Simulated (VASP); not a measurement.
# H7NF4 (R3c) in VASP: electric field gradients with r2SCAN

Aim: the electric field gradients of H7NF4 with r2SCAN.

Everything below comes from runs of VASP 6.6.1. Logs are shortened: lines on timing, memory, paths and dates and some standing lists are left out, and cuts for length are marked.

## 1. The cell of the first run

Symmetry: R3c, No. 161, trigonal system. Conventional cell: a = 7.721 Å, b = 7.721 Å, c = 12.212 Å, α = 90.00°, β = 90.00°, γ = 120.00°. Within 1.4 Å of H (site symmetry 1) lie 1 N at 1.04 Å. H (site symmetry 1) has 1 F at 0.99 Å within 1.3 Å. Within 1.4 Å of H (site symmetry 3) lie 1 N at 1.03 Å. Within 1.4 Å of N (site symmetry 3) lie 4 H at 1.03 to 1.04 Å. F (site symmetry 1) has 1 H at 0.99 Å within 1.3 Å. F (site symmetry 3) has 4 H at 1.43 to 1.85 Å within 1.9 Å.

## 2. Electric field gradients, r2SCAN

Input file POSCAR:

```
H7NF4
1.0
    3.8605000000      2.2288607142      4.0706666667
   -3.8605000000      2.2288607142      4.0706666667
    0.0000000000     -4.4577214284      4.0706666667
H N F
14 2 8
Direct
    0.0891707458      0.8372986237      0.9909224688
    0.9909224688      0.0891707458      0.8372986237
    0.8372986237      0.9909224688      0.0891707458
    0.4909224688      0.3372986237      0.5891707458
    0.3372986237      0.5891707458      0.4909224688
    0.5891707458      0.4909224688      0.3372986237
    0.4356181503      0.0687249670      0.2478092206
    0.2478092206      0.4356181503      0.0687249670
    0.0687249670      0.2478092206      0.4356181503
    0.7478092206      0.5687249670      0.9356181503
    0.5687249670      0.9356181503      0.7478092206
    0.9356181503      0.7478092206      0.5687249670
    0.0844291203      0.0844291203      0.0844291203
    0.5844291203      0.5844291203      0.5844291203
   -0.0001487869     -0.0001487869     -0.0001487869
    0.4998512131      0.4998512131      0.4998512131
    0.5713090834      0.9494532216      0.2596755032
    0.2596755032      0.5713090834      0.9494532216
    0.9494532216      0.2596755032      0.5713090834
    0.7596755032      0.4494532216      0.0713090834
    0.4494532216      0.0713090834      0.7596755032
    0.0713090834      0.7596755032      0.4494532216
    0.2362376821      0.2362376821      0.2362376821
    0.7362376821      0.7362376821      0.7362376821
```

Input file INCAR.step1:

```
SYSTEM = H7NF4
  ALGO = Normal
  EDIFF = 1E-4
  ENCUT = 520
  GGA = PE
  ISMEAR = -1
  LASPH = .True.
  LCHARG = .False.
  LREAL = Auto
  LWAVE = .True.
  NBANDS = 58
  NELM = 100
  PREC = Accurate
  SIGMA = 0.02
```

Input file INCAR.step2:

```
SYSTEM = H7NF4
  ALGO = Normal
  EDIFF = 1E-8
  ENCUT = 520
  ISIF = 2
  ISMEAR = -1
  ISTART = 1
  LASPH = .True.
  LCHARG = .False.
  LEFG = .True.
  LMIXTAU = .True.
  LREAL = Auto
  LWAVE = .False.
  METAGGA = R2SCAN
  NBANDS = 58
  NELM = 100
  PREC = Accurate
  SIGMA = 0.02
```

Input file KPOINTS:

```
k-points
0
Gamma
  4 4 4
  0 0 0
```

Potentials or basis: VASP PAW PBE potentials, release 64 (H, N, F).

Launch:

```
$ cat potpaw_PBE.64/H/POTCAR potpaw_PBE.64/N/POTCAR potpaw_PBE.64/F/POTCAR > POTCAR
$ cp INCAR.step1 INCAR
$ mpirun -np 1 vasp_std > vasp.out
$ cp INCAR.step2 INCAR
$ mpirun -np 1 vasp_std > vasp.out
```

OUTCAR:

```text
SYSTEM = H7NF4
   EDIFF = 1E-8
   ENCUT = 520
   ISIF = 2
   ISMEAR = -1
   ISTART = 1
   LASPH = .True.
   LREAL = Auto
   METAGGA = R2SCAN
   NELM = 100
   PREC = Accurate

 ion  position               nearest neighbor table
   1  0.089  0.837  0.991-  15 1.04
   2  0.991  0.089  0.837-  15 1.04
   3  0.837  0.991  0.089-  15 1.04
   4  0.491  0.337  0.589-  16 1.04
   5  0.337  0.589  0.491-  16 1.04
   6  0.589  0.491  0.337-  16 1.04
   7  0.436  0.069  0.248-  17 0.99
   8  0.248  0.436  0.069-  18 0.99
   9  0.069  0.248  0.436-  19 0.99
  10  0.748  0.569  0.936-  20 0.99
  11  0.569  0.936  0.748-  21 0.99
  12  0.936  0.748  0.569-  22 0.99
  13  0.084  0.084  0.084-  15 1.03
  14  0.584  0.584  0.584-  16 1.03
  15  1.000  1.000  1.000-  13 1.03   2 1.04   3 1.04   1 1.04
  16  0.500  0.500  0.500-  14 1.03   6 1.04   4 1.04   5 1.04
  17  0.571  0.949  0.260-   7 0.99
  18  0.260  0.571  0.949-   8 0.99
  19  0.949  0.260  0.571-   9 0.99
  20  0.760  0.449  0.071-  10 0.99
  21  0.449  0.071  0.760-  11 0.99
  22  0.071  0.760  0.449-  12 0.99
  23  0.236  0.236  0.236-
  24  0.736  0.736  0.736-

  LATTYP: Found a trigonal (rhomboedric) cell.
 ALAT       =     6.0366884502
 COS(alpha) =     0.1820635095

  Lattice vectors:

 A1 = (   3.8605000000,   2.2288607142,   4.0706666667)
 A2 = (  -3.8605000000,   2.2288607142,   4.0706666667)
 A3 = (   0.0000000000,  -4.4577214284,   4.0706666667)

Analysis of symmetry for initial positions (statically):
=====================================================================
 Subroutine PRICEL returns:
 Original cell was already a primitive cell.

 Routine SETGRP: Setting up the symmetry group for a
 trigonal (rhombohedral) supercell.

 Subroutine GETGRP returns: Found  6 space group operations
 (whereof  3 operations were pure point group operations)
 out of a pool of 12 trial point group operations.

The static configuration has the point symmetry C_3 .
 The point group associated with its full space group is C_3v.
[... 206 lines left out ...]
      4     -26.9348      2.00000
      5     -26.8940      2.00000
      6     -26.8940      2.00000
[... 704 lines left out ...]
     51       9.1345      0.00000
     52       9.1345      0.00000
 [bands above 52 left out]

------------------------ aborting loop because EDIFF is reached ----------------------------------------

  FORCE on cell =-STRESS in cart. coord.  units (eV):
  Direction    XX          YY          ZZ          XY          YZ          ZX
  --------------------------------------------------------------------------------------
  -------------------------------------------------------------------------------------
  Total       -3.1216585     -3.1216585     -1.7904304      0.0000000      0.0000000      0.0000000
  in kB      -23.7986707    -23.7986707    -13.6497517      0.0000000      0.0000000      0.0000000
  external PRESSURE =     -20.4156977 kB  Pullay stress =       0.0000000 kB

 VOLUME and BASIS-vectors are now :
 -----------------------------------------------------------------------------
  energy-cutoff  :      520.00
  volume of cell :      210.16
      direct lattice vectors                 reciprocal lattice vectors
     3.860500000  2.228860714  4.070666667     0.129516902  0.074776618  0.081886669
    -3.860500000  2.228860714  4.070666667    -0.129516902  0.074776618  0.081886669
     0.000000000 -4.457721428  4.070666667     0.000000000 -0.149553236  0.081886669

 POSITION                                       TOTAL-FORCE (eV/Angst)
 -----------------------------------------------------------------------------------
     -2.88815     -2.35229      7.80506        -0.265254      0.039980      0.099935
      3.48121     -1.32507      7.80506         0.098003     -0.249707      0.099935
     -0.59306      3.67735      7.80506         0.167251      0.209727      0.099935
      0.59306     -0.78037      5.76973        -0.167251      0.209727      0.099935
     -0.97235     -0.12342      5.76973         0.265254      0.039980      0.099935
      0.37929      0.90379      5.76973        -0.098003     -0.249707      0.099935
[... 16 lines left out ...]
      0.00000      0.00000      2.88493         0.000000      0.000000      0.051305
      0.00000      0.00000      8.99093         0.000000      0.000000      0.051305
 -----------------------------------------------------------------------------------
    total drift:                                0.000000      0.000001     -0.006513

  FREE ENERGIE OF THE ION-ELECTRON SYSTEM (eV)
  ---------------------------------------------------
  free  energy   TOTEN  =      -123.3685869591 eV

  energy  without entropy=     -123.3685869591  energy(sigma->0) =     -123.36858696

 Electric field gradients (V/A^2)
---------------------------------------------------------------------
 ion       V_xx      V_yy      V_zz      V_xy      V_xz      V_yz
---------------------------------------------------------------------
   1      22.351   -13.092    -9.259    -4.699   -12.581     1.647
   2      -8.301    17.560    -9.259   -12.997     4.864   -11.719
   3      -0.161     9.420    -9.259    17.697     7.717    10.072
   4      -0.161     9.420    -9.259   -17.697    -7.717    10.072
   5      22.351   -13.092    -9.259     4.699    12.581     1.647
   6      -8.301    17.560    -9.259    12.997    -4.864   -11.719
[... 16 lines left out ...]
  23      27.321    27.321   -54.642    -0.000    -0.000     0.000
  24      27.321    27.321   -54.642     0.000     0.000     0.000
---------------------------------------------------------------------

 Electric field gradients after diagonalization (V/A^2)
 (convention: |V_zz| > |V_xx| > |V_yy|)
----------------------------------------------------------------------
 ion       V_xx      V_yy      V_zz     asymmetry (V_yy - V_xx)/ V_zz
----------------------------------------------------------------------
   1     -13.705   -13.654    27.360       0.002
   2     -13.705   -13.654    27.360       0.002
   3     -13.705   -13.654    27.360       0.002
   4     -13.705   -13.654    27.360       0.002
   5     -13.705   -13.654    27.360       0.002
   6     -13.705   -13.654    27.360       0.002
[... 16 lines left out ...]
  23      27.321    27.321   -54.642       0.000
  24      27.321    27.321   -54.642       0.000
----------------------------------------------------------------------

           NMR quadrupolar parameters

 Cq : quadrupolar parameter    Cq=e*Q*V_zz/h
 eta: asymmetry parameters     (V_yy - V_xx)/ V_zz
 Q  : nuclear electric quadrupole moment in mb (millibarn)
----------------------------------------------------------------------
 ion       Cq(MHz)       eta       Q (mb)
----------------------------------------------------------------------
   1       0.066       0.002       1.000
   2       0.066       0.002       1.000
   3       0.066       0.002       1.000
   4       0.066       0.002       1.000
   5       0.066       0.002       1.000
   6       0.066       0.002       1.000
[... 16 lines left out ...]
  23      -0.132       0.000       1.000
  24      -0.132       0.000       1.000
----------------------------------------------------------------------
```

OUTCAR.step1:

```text
SYSTEM = H7NF4
   EDIFF = 1E-4
   ENCUT = 520
   GGA = PE
   ISMEAR = -1
   LASPH = .True.
[... 997 lines left out ...]
      0.37929      0.90379      5.76973         0.002397     -0.005225      0.007474
[... 16 lines left out ...]
      0.00000      0.00000      2.88493        -0.000000      0.000000      0.004268
      0.00000      0.00000      8.99093        -0.000000      0.000000      0.004268
 -----------------------------------------------------------------------------------
    total drift:                               -0.000000      0.000001     -0.004901

  FREE ENERGIE OF THE ION-ELECTRON SYSTEM (eV)
  ---------------------------------------------------
  free  energy   TOTEN  =      -109.5531095898 eV

  energy  without entropy=     -109.5531095898  energy(sigma->0) =     -109.55310959
```

Run time: 5.4 min. Hardware: 1 thread of Intel Xeon 6975P-C (Granite Rapids), shared host; peak memory 0.39 GiB.

Results:

| Item | Value |
| --- | --- |
| Free energy | -123.3686 eV |
| Pressure | -2.0 GPa |
| Largest force | 0.300 eV/Å |
| Band gap on the k mesh | 8.10 eV |
| Largest electric field gradient by atom | H +27.4, +23.6, +28.7 (each value once); N +2.0; F +185.6, -54.6 (each value once) V/Å² |

Forces on the atoms (eV/Å):
```
H   -0.265  0.040  0.100
H    0.098 -0.250  0.100
H    0.167  0.210  0.100
H   -0.167  0.210  0.100
H    0.265  0.040  0.100
H   -0.098 -0.250  0.100
H    0.229 -0.018  0.019
H   -0.099  0.208  0.019
H   -0.130 -0.190  0.019
H    0.130 -0.190  0.019
H   -0.229 -0.018  0.019
H    0.099  0.208  0.019
H    0.000  0.000 -0.287
H    0.000  0.000 -0.287
N    0.000  0.000 -0.011
N    0.000  0.000 -0.011
F   -0.298 -0.015 -0.036
F    0.162 -0.250 -0.036
F    0.136  0.265 -0.036
F   -0.136  0.265 -0.036
F    0.298 -0.015 -0.036
F   -0.162 -0.250 -0.036
F    0.000  0.000  0.051
F    0.000  0.000  0.051
```

Electric field gradients, principal values (V/Å²):
```tsv
atom	least	middle	greatest (by size)
1 H	-13.654	-13.705	27.360
2 H	-13.654	-13.705	27.360
3 H	-13.654	-13.705	27.360
4 H	-13.654	-13.705	27.360
5 H	-13.654	-13.705	27.360
6 H	-13.654	-13.705	27.360
7 H	-11.661	-11.970	23.631
8 H	-11.661	-11.970	23.631
9 H	-11.661	-11.970	23.631
10 H	-11.661	-11.970	23.631
11 H	-11.661	-11.970	23.631
12 H	-11.661	-11.970	23.631
13 H	-14.328	-14.328	28.657
14 H	-14.328	-14.328	28.657
15 N	-1.009	-1.009	2.018
16 N	-1.009	-1.009	2.018
17 F	-83.457	-102.123	185.580
18 F	-83.457	-102.123	185.580
19 F	-83.457	-102.123	185.580
20 F	-83.457	-102.123	185.580
21 F	-83.457	-102.123	185.580
22 F	-83.457	-102.123	185.580
23 F	27.321	27.321	-54.642
24 F	27.321	27.321	-54.642
```

Caveat: without QUAD_EFG the Cq values of the log hold for a quadrupole moment of 1 mb, not for the nuclei; the PAW data sets were made with another functional, which shifts forces and pressure a little. A k mesh can miss the band edges.
